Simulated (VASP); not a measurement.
**Fe: single point with PBE**

The system is Fe, a slab with vacuum.

```
Fe
1.0
     4.00414    0.00000    0.00000
    -2.00207    3.46769    0.00000
     0.00000    0.00000   19.26940
Fe
5
Direct
  0.83333 0.16667 0.41980
  0.16667 0.83333 0.46117
  0.50000 0.50000 0.50000
  0.83333 0.16667 0.53883
  0.16667 0.83333 0.58020
```

```
Program                : VASP 6.6.1
Task                   : single point
Functional             : PBE
Potentials or basis    : VASP PAW PBE potentials, release 64 (Fe)
Cutoff                 : 520 eV
k mesh                 : 11 × 11 × 1
Occupations            : fermi-dirac, width 0.1 eV
Spin                   : collinear spin, ferromagnetic start
Starting moments       : [2.5, 2.5, 2.5, 2.5, 2.5] μB
Dipole correction      : yes
Electric field (eV/Å)  : -0.2 eV/Å
Further INCAR settings : ALGO = Normal; EDIFF = 1e-06; NBANDS = 32; EFIELD = -0.2
```

```yaml
Largest_force: 0.036 eV/Å
Net_moment: 13.31 μB per cell
Site_moments: Fe +2.86, +2.32, +2.53, +2.33 (each value once) μB
Valence_electrons_inside_the_program's_atomic_spheres: Fe 6.98, 7.28, 7.16 (each value once)
```

Forces on the atoms (eV/Å):
```
Fe   0.000  0.000  0.036
Fe   0.000  0.000 -0.003
Fe   0.000  0.000 -0.011
Fe   0.000  0.000 -0.023
Fe   0.000  0.000  0.001
```

Levels at points of the mesh, in eV from the Fermi level:
Spin up:
| k point | band 23 | band 24 | band 25 | band 26 | band 27 | band 28 | band 29 | band 30 | band 31 | band 32 |
| --- | --- | --- | --- | --- | --- | --- | --- | --- | --- | --- |
| (0.00, 0.00, 0.00) | -1.05 | -0.80 | -0.80 | -0.23 | -0.23 | 0.61 | 2.97 | 3.68 | 4.79 | 5.24 |
Spin down:
| k point | band 11 | band 12 | band 13 | band 14 | band 15 | band 16 |
| --- | --- | --- | --- | --- | --- | --- |
| (0.00, 0.00, 0.00) | -0.51 | -0.51 | -0.32 | -0.30 | -0.30 | 0.70 |

Wall time 18 min on 1 thread of Oxide Virtual Turin-like Processor, on a shared host, peak memory 0.52 GiB.
